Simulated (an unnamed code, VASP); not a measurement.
# Pt: VASP beside the unnamed code

POSCAR

```
Pt
1.0
    0.0048947500      1.9579000000      1.9579000000
    1.9579000000      0.0048947500      1.9579000000
    1.9627947500      1.9627947500      0.0000000000
Pt
1
Direct
    0.0000000000      0.0000000000      0.0000000000
```

File INCAR.step1:

```
  PREC = Accurate
  ENCUT = 520
  ISMEAR = 0
  SIGMA = 0.15
  LREAL = False
  LASPH = True
  NELM = 100
  NBANDS = 11
  GGA = PE
  ALGO = Normal
  EDIFF = 1E-4
  LWAVE = True
  LCHARG = False
```

File INCAR.step2:

```
  PREC = Accurate
  ENCUT = 520
  EDIFF = 1E-6
  ISMEAR = 0
  SIGMA = 0.15
  LREAL = False
  LASPH = True
  NELM = 100
  ALGO = Normal
  ISIF = 2
  LWAVE = False
  LCHARG = True
  METAGGA = R2SCAN
  LMIXTAU = True
  LELF = True
  LVHAR = True
  NBANDS = 11
  ISTART = 1
```

Contents of KPOINTS:

```
regular mesh
0
Gamma
  20 20 20
```

Input for the unnamed code:

```yaml
crystal:
  lattice:
    - [0.00489475, 1.9579, 1.9579]
    - [1.9579, 0.00489475, 1.9579]
    - [1.96279475, 1.96279475, 0.0]
  atoms:
    - { symbol: Pt, position: [0.0, 0.0, 0.0] }
basis:
  ecutwfc: 500
kpoints:
  mp_grid: { grid: [20, 20, 20] }
hamiltonian:
  xc: r2scan
scf:
  occupations: { method: gaussian, width: 0.15 }
output:
  forces: true
  stress: true
  eigenvalues: true
```

Change from the starting cell: strain +0.0050 x Voigt [0, 0, 0, 0, 0, 1], atoms carried along.

Alike in both runs: task single point; functional r2SCAN; k mesh 20 × 20 × 20; occupations gaussian, width 0.15 eV; no spin polarisation.

|  | VASP | unnamed code |
| --- | --- | --- |
| version | VASP 6.6.1 | unnamed code |
| potentials or method | VASP PAW PBE potentials, release 64 (Pt) | scalar-relativistic, plane waves, PAW |
| plane-wave cutoff (eV) | 520 | 500 |
| valence electrons in the cell | 10 | 18 |

|  | VASP | unnamed code | unnamed code less VASP |
| --- | --- | --- | --- |
| gap on the k mesh at the Fermi level (eV) | none | none | - |
| pressure (GPa) | 6.2 | 5.4 | -0.81 |
| traceless stress, the component that is largest in VASP (GPa) | -0.38 | -0.37 | +0.013 |

VASP's potentials were made for PBE, not for r2SCAN. A gap of «none» marks a metal or a gap that the smearing closes. VASP's potentials hold 10 valence electrons a cell and the unnamed code's 18, so a difference there can come from the potentials and not from the codes.

Spin-orbit coupling is off throughout.

Cost of the runs:

|  | VASP | unnamed code |
| --- | --- | --- |
| wall time | not given | 28 s |
| run on | 1 core | 1 thread |
| processor | Intel Xeon 6975P-C (Granite Rapids) | Intel Xeon Platinum 8259CL (Skylake/Cascade Lake) |
| launch command | `mpirun -np 1 vasp_std > vasp.out` | `dft run input.yaml --threads 1 --pin off --max-ram 2560MiB --backend cpu --events-out ev --progress --plain --runs-dir out` |

Each run was timed once on a host shared with other jobs, which can slow it. A run may also have computed things that aren't shown. The unnamed code was a development build. These times show the scale of the cost.
